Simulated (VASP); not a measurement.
# Cd2S5 (P1) in VASP: single point with PBE

Aim: the single point of Cd2S5 with PBE.

All numbers are computed with VASP 6.6.1; they aren't measurements. Logs are shortened: lines on timing, memory, paths and dates and some standing lists are left out, and cuts for length are marked.

**1. The cell of the first run**

The typed cell holds 7 atoms: a = 4.308 Å, b = 6.574 Å, c = 8.022 Å, α = 87.26°, β = 96.25°, γ = 90.58°.

**2. Single point, PBE**

File INCAR:

```
SYSTEM = Cd2S5
  ALGO = Normal
  EDIFF = 1E-6
  ENCUT = 630
  GGA = PE
  GGA_COMPAT = .FALSE.
  ISIF = 2
  ISMEAR = 0
  LASPH = .TRUE.
  LCHARG = .FALSE.
  LREAL = .FALSE.
  LWAVE = .FALSE.
  NBANDS = 44
  NELM = 120
  PREC = Accurate
  SIGMA = 0.2
```

File KPOINTS:

```
k-points
0
G
  4 3 3
  0 0 0
```

File POSCAR:

```
Cd2S5
1.0
    4.3012290092     -0.0199670384     -0.2444610803
   -0.0277161509      6.5724239171      0.1558209057
   -0.4190761377      0.1924374822      8.0085919317
Cd S
2 5
Direct
    0.0491433800     -0.1304201186      0.1455850111
    0.5650119819      0.3752247744      0.1971240925
    0.0773986573      0.2028419488      0.2769763346
   -0.0522974949      0.6343354588      0.7135279621
    0.2502528674      0.7155745832      0.5391688492
    0.5831144948      0.4856165758      0.5782420689
    0.5273761135      0.7168267777      0.0503756816
```

Potentials or basis: VASP PAW PBE potentials, release 64 (Cd_sv_GW, S).

Run with:

```console
$ cat potpaw_PBE.64/Cd_sv_GW/POTCAR potpaw_PBE.64/S/POTCAR > POTCAR
$ mpirun -np 1 vasp_std > vasp.out
```

OUTCAR:

```text
SYSTEM = Cd2S5
   EDIFF = 1E-6
   ENCUT = 630
   GGA = PE
   ISIF = 2
   ISMEAR = 0
   LASPH = .TRUE.
   LREAL = .FALSE.
   NELM = 120
   PREC = Accurate

 ion  position               nearest neighbor table
   1  0.049  0.870  0.146-   3 2.47   7 2.51   7 2.51
   2  0.565  0.375  0.197-   7 2.48   3 2.50   3 2.51
   3  0.077  0.203  0.277-   1 2.47   2 2.50   2 2.51
   4  0.948  0.634  0.714-   5 2.06   6 2.07
   5  0.250  0.716  0.539-   4 2.06   6 2.08
   6  0.583  0.486  0.578-   4 2.07   5 2.08
   7  0.527  0.717  0.050-   2 2.48   1 2.51   1 2.51

  LATTYP: Found a triclinic cell.
 ALAT       =     8.0218577476
 B/A-ratio  =     0.5370597195
 C/A-ratio  =     0.8195519556
 COS(alpha) =     0.0101871636
 COS(beta)  =     0.0478646510
 COS(gamma) =     0.1089173795

  Lattice vectors:

 A1 = (   0.4190761377,  -0.1924374822,  -8.0085919317)
 A2 = (   4.3012290092,  -0.0199670384,  -0.2444610803)
 A3 = (   0.0277161509,  -6.5724239171,  -0.1558209057)

Analysis of symmetry for initial positions (statically):
=====================================================================
 Subroutine PRICEL returns:
 Original cell was already a primitive cell.

 Routine SETGRP: Setting up the symmetry group for a
 triclinic supercell.

 Subroutine GETGRP returns: Found  1 space group operations
 (whereof  1 operations were pure point group operations)
 out of a pool of  2 trial point group operations.

The static configuration has the point symmetry C_1 .

Analysis of symmetry for dynamics (positions and initial velocities):
=====================================================================
 Subroutine PRICEL returns:
 Original cell was already a primitive cell.

 Routine SETGRP: Setting up the symmetry group for a
 triclinic supercell.

 Subroutine GETGRP returns: Found  1 space group operations
 (whereof  1 operations were pure point group operations)
 out of a pool of  2 trial point group operations.

The dynamic configuration has the point symmetry C_1 .

 Subroutine INISYM returns: Found  1 space group operations
 (whereof  1 operations are pure point group operations),
 and found     1 'primitive' translations

----------------------------------------------------------------------------------------

                                     Primitive cell

  volume of cell :     225.5948

  direct lattice vectors                    reciprocal lattice vectors
     4.301229009 -0.019967038 -0.244461080     0.233187485  0.000694460  0.012185622
    -0.027716151  6.572423917  0.155820906     0.000500297  0.152239085 -0.003631955
    -0.419076138  0.192437482  8.008591932     0.007108279 -0.002940874  0.125308525

  length of vectors
     4.308216672  6.574329204  8.021857748     0.233506691  0.152283224  0.125544426

  position of ions in fractional coordinates (direct lattice)
     0.049143380  0.869579881  0.145585011
     0.565011982  0.375224774  0.197124092
     0.077398657  0.202841949  0.276976335
     0.947702505  0.634335459  0.713527962
     0.250252867  0.715574583  0.539168849
     0.583114495  0.485616576  0.578242069
     0.527376113  0.716826778  0.050375682

  ion indices of the primitive-cell ions
   primitive index   ion index
                 1           1
                 2           2
                 3           3
                 4           4
                 5           5
                 6           6
                 7           7

----------------------------------------------------------------------------------------

 KPOINTS: k-points

Automatic generation of k-mesh.
 Grid dimensions read from file:
 generate k-points for:    4    3    3

 Generating k-lattice:

  Cartesian coordinates                     Fractional coordinates (reciprocal lattice)
     0.058296871  0.000173615  0.003046405     0.250000000 -0.000000000  0.000000000
     0.000166766  0.050746362 -0.001210652     0.000000000  0.333333333  0.000000000
     0.002369426 -0.000980291  0.041769508     0.000000000 -0.000000000  0.333333333

  Length of vectors
     0.058376673  0.050761075  0.041848142

  Shift w.r.t. Gamma in fractional coordinates (k-lattice)
     0.000000000  0.000000000  0.000000000

 Subroutine IBZKPT returns following result:
 ===========================================

 Found     19 irreducible k-points:

 Following reciprocal coordinates:
            Coordinates               Weight
  0.000000  0.000000  0.000000      1.000000
  0.250000 -0.000000  0.000000      2.000000
  0.500000 -0.000000  0.000000      1.000000
 -0.000000  0.333333  0.000000      2.000000
  0.250000  0.333333  0.000000      2.000000
  0.500000  0.333333  0.000000      2.000000
[... 11 lines left out ...]
  0.500000 -0.333333  0.333333      2.000000
 -0.250000 -0.333333  0.333333      2.000000
   k-points           NKPTS =     19   k-points in BZ     NKDIM =     19   number of bands    NBANDS=     44
   number of dos      NEDOS =    301   number of ions     NIONS =      7
   total plane-waves  NPLWV = 136080
   dimension x,y,z NGX =    36 NGY =   54 NGZ =   70
   dimension x,y,z NGXF=    72 NGYF=  108 NGZF=  140
   ions per type =               2   5
   NGX,Y,Z   is equivalent  to a cutoff of  13.89, 13.66, 14.51 a.u.
   NGXF,Y,Z  is equivalent  to a cutoff of  27.78, 27.31, 29.01 a.u.
 SYSTEM =  Cd2S5
   PREC   = accura    normal or accurate (medium, high low for compatibility)
   ISTART =      0    job   : 0-new  1-cont  2-samecut
   ICHARG =      2    charge: 1-file 2-atom 10-const
   ISPIN  =      1    spin polarized calculation?
   LNONCOLLINEAR =      F non collinear calculations
   LSORBIT =      F    spin-orbit coupling
   LASPH  =      T    aspherical Exc in radial PAW
   ENCUT  =  630.0 eV  46.30 Ry    6.80 a.u.   8.82 13.45 16.42*2*pi/ulx,y,z
   NELM   =    120;   NELMIN=  2; NELMDL= -5     # of ELM steps
   EDIFF  = 0.1E-05   stopping-criterion for ELM
   LREAL  =      F    real-space projection
   EDIFFG = 0.1E-04   stopping-criterion for IOM
   NSW    =      0    number of steps for IOM
   IBRION =     -1    ionic relax: 0-MD 1-quasi-New 2-CG
   NFREE  =      0    steps in history (QN), initial steepest desc. (CG)
   ISIF   =      2    stress and relaxation
   ISYM   =      2    0-nonsym 1-usesym 2-fastsym
   POTIM  = 0.5000    time-step for ionic-motion
   TEBEG  =    0.0;   TEEND  =   0.0 temperature during run
   PSTRESS=    0.0 pullay stress
   NELECT =      70.0000    total number of electrons
   NUPDOWN=      -1.0000    fix difference up-down
   EMIN   =  10.00;   EMAX   =-10.00  energy-range for DOS
   EFERMI =   0.00;   METHOD = LEGACY
   ISMEAR =     0;   SIGMA  =   0.20  broadening in eV -4-tet -1-fermi 0-gaus
   EFERMI_NEDOS =   21; number of points for ismear=-14 and -15
   IALGO  =     38    algorithm
   IMIX   =      4    mixing-type and parameters
     AMIX     =   0.40;   BMIX     =  1.00
     AMIX_MAG =   1.60;   BMIX_MAG =  1.00
  volume/ion in A,a.u.               =      32.23       217.48
  Fermi-wavevector in a.u.,A,eV,Ry     =   1.108318  2.094418 16.712981  1.228369
  Thomas-Fermi vector in A             =   2.244844
   LORBIT       =      0    0 simple, 1 ext, 2 COOP (PROOUT), +10 PAW based schemes
   GGA     = PE    functional components
   LHFCALC =     F    Hartree Fock is set to
   AEXX    =    0.0000 exact exchange contribution
   IVDW    =     0    specifies the selected vdW correction
   LEPSILON=     F    determine dielectric tensor
   LRPA    =     F    only Hartree local field effects (RPA)
 non-spin polarized calculation
 Gauss-broadening in eV      SIGMA  =   0.20
  energy-cutoff  :      630.00
  volume of cell :      225.59
 maximum number of plane-waves:      8124
   NGX = 17   NGY = 27   NGZ = 33

 number of electron      70.0000006 magnetization

 Free energy of the ion-electron system (eV)
  ---------------------------------------------------
  ext. energy  EPLUGINS =         0.00000000
  ---------------------------------------------------
  free energy    TOTEN  =       -23.88230127 eV

  energy without entropy =      -23.88230127  energy(sigma->0) =      -23.88230127

 E-fermi :   1.7141     XC(G=0):  -7.4910

 val. band max:        0.5530424799   @ k =   0.0000   0.0000   0.0000
 cond. band min:       2.8269011683   @ k =   0.0000   0.0000   0.3333
 fundamental gap:      2.2738586883
 Fermi energy:         1.7141008211

 k-point     1 :       0.0000    0.0000    0.0000
  band No.  band energies     occupation
      1    -100.6564      2.00000
      2    -100.6157      2.00000
      3     -61.7913      2.00000
      4     -61.7481      2.00000
      5     -61.6815      2.00000
      6     -61.6722      2.00000
[... 36 lines left out ...]
     43       7.0734      0.00000
     44       7.5979      0.00000

 k-point     2 :       0.2500   -0.0000    0.0000
  band No.  band energies     occupation
      1    -100.6564      2.00000
      2    -100.6157      2.00000
      3     -61.7913      2.00000
      4     -61.7481      2.00000
      5     -61.6815      2.00000
      6     -61.6722      2.00000
[... 36 lines left out ...]
     43       7.0936      0.00000
     44       7.6720      0.00000

 k-point     3 :       0.5000   -0.0000    0.0000
  band No.  band energies     occupation
      1    -100.6564      2.00000
      2    -100.6157      2.00000
      3     -61.7913      2.00000
      4     -61.7481      2.00000
      5     -61.6814      2.00000
      6     -61.6723      2.00000
[... 36 lines left out ...]
     43       7.4042      0.00000
     44       7.7977      0.00000

 k-point     4 :      -0.0000    0.3333    0.0000
  band No.  band energies     occupation
      1    -100.6564      2.00000
      2    -100.6157      2.00000
      3     -61.7913      2.00000
      4     -61.7481      2.00000
      5     -61.6815      2.00000
      6     -61.6722      2.00000
[... 647 lines left out ...]
     43       7.0828      0.00000
     44       7.4600      0.00000

 k-point    18 :       0.5000   -0.3333    0.3333
  band No.  band energies     occupation
      1    -100.6564      2.00000
      2    -100.6157      2.00000
      3     -61.7913      2.00000
      4     -61.7481      2.00000
      5     -61.6814      2.00000
      6     -61.6723      2.00000
[... 36 lines left out ...]
     43       7.1876      0.00000
     44       7.5817      0.00000

 k-point    19 :      -0.2500   -0.3333    0.3333
  band No.  band energies     occupation
      1    -100.6564      2.00000
      2    -100.6157      2.00000
      3     -61.7913      2.00000
      4     -61.7481      2.00000
      5     -61.6814      2.00000
      6     -61.6722      2.00000
[... 36 lines left out ...]
     43       7.1557      0.00000
     44       7.3368      0.00000

------------------------ aborting loop because EDIFF is reached ----------------------------------------

  FORCE on cell =-STRESS in cart. coord.  units (eV):
  Direction    XX          YY          ZZ          XY          YZ          ZX
  --------------------------------------------------------------------------------------
  -------------------------------------------------------------------------------------
  Total       -0.2474581      0.1777106      0.3763739     -0.1049208      0.1769610     -0.1464026
  in kB       -1.7574512      1.2621033      2.6730131     -0.7451490      1.2567798     -1.0397532
  external PRESSURE =       0.7258884 kB  Pullay stress =       0.0000000 kB

 VOLUME and BASIS-vectors are now :
 -----------------------------------------------------------------------------
  energy-cutoff  :      630.00
  volume of cell :      225.59
      direct lattice vectors                 reciprocal lattice vectors
     4.301229009 -0.019967038 -0.244461080     0.233187485  0.000694460  0.012185622
    -0.027716151  6.572423917  0.155820906     0.000500297  0.152239085 -0.003631955
    -0.419076138  0.192437482  8.008591932     0.007108279 -0.002940874  0.125308525

 POSITION                                       TOTAL-FORCE (eV/Angst)
 -----------------------------------------------------------------------------------
      0.12626      5.74228      1.28942        -0.013668      0.003446      0.005009
      2.33724      2.49279      1.49903         0.010795      0.007651      0.009214
      0.21121      1.38492      2.23088        -0.002223     -0.006051     -0.002500
      3.75968      4.28751      5.58152         0.008456     -0.025765     -0.149098
      0.83061      4.80182      4.36831        -0.005685     -0.109026      0.088363
      2.25232      3.29131      4.56403        -0.011175      0.137495      0.047004
      2.22739      4.71045      0.38621         0.013499     -0.007751      0.002007
 -----------------------------------------------------------------------------------
    total drift:                               -0.001051     -0.001088      0.000845

  FREE ENERGIE OF THE ION-ELECTRON SYSTEM (eV)
  ---------------------------------------------------
  free  energy   TOTEN  =       -23.8823012735 eV

  energy  without entropy=      -23.8823012735  energy(sigma->0) =      -23.88230127
```

Run time: 3.9 min. Hardware: 1 thread of Intel Xeon Platinum 8375C at 2.90GHz (Ice Lake), shared host; peak memory 0.49 GiB.

What came out:

```yaml
Free_energy: -23.8823 eV
Pressure: 0.1 GPa
Largest_force: 0.152 eV/Å
Band_gap_on_the_k_mesh: 2.27 eV (least direct gap 2.28 eV)
```

Forces in eV/Å, atoms in the order of the input:
```
Cd  -0.014  0.003  0.005
Cd   0.011  0.008  0.009
S   -0.002 -0.006 -0.003
S    0.008 -0.026 -0.149
S   -0.006 -0.109  0.088
S   -0.011  0.137  0.047
S    0.013 -0.008  0.002
```
